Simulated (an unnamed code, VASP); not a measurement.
# AlGaN2 in VASP and in the unnamed code

```
CELL_PARAMETERS angstrom
3.11521 0.00000 0.00000
0.00000 3.11521 0.00000
0.00000 0.00000 4.38394
ATOMIC_POSITIONS crystal
Al 0.50000 0.50000 0.50000
Ga 0.00000 0.00000 0.00000
N 0.50000 0.00000 0.74007
N 0.00000 0.50000 0.25993
```

Alike in both runs: functional LDA; k mesh 8 × 8 × 6; occupations gaussian, width 0.02 eV; no spin polarisation.

The unnamed code relaxed the structure, and its values are those at the end. VASP's run is a single point on that final structure, the one shown.

|  | VASP | unnamed code |
| --- | --- | --- |
| version | VASP 6.6.1 | unnamed code |
| potentials or method | VASP PAW LDA potentials, release 64 (Al, Ga_d, N), cutoff 520 eV | scalar-relativistic, plane waves, PAW |
| valence electrons in the cell | 26 | 26 |

|  | VASP | unnamed code | unnamed code less VASP |
| --- | --- | --- | --- |
| gap on the k mesh at the Fermi level (eV) | 3.07 | 3.06 | -0.008 |
| least direct gap on the mesh (eV) | 3.07 | 3.06 | -0.008 |
| pressure (GPa) | 0.9 | 0.0 | -0.91 |
| rms of the force components (eV/Å) | 0.014 | 0.000 | -0.0134 |

LDA's correlation is that of Perdew and Zunger in VASP and of Perdew and Wang (1992) in the unnamed code.

Cost of the runs:

- unnamed code: 27 s of wall time on 1 thread of an AMD EPYC 7R43 (Zen 3), started by `dft run input.yaml --threads 1 --pin off --max-ram 2048MiB --backend cpu --events-out ev --progress --plain --runs-dir out`.

Each run was timed once on a host shared with other jobs, which can slow it. The unnamed code's time covers its whole relaxation, of 5 steps. The unnamed code was a development build.
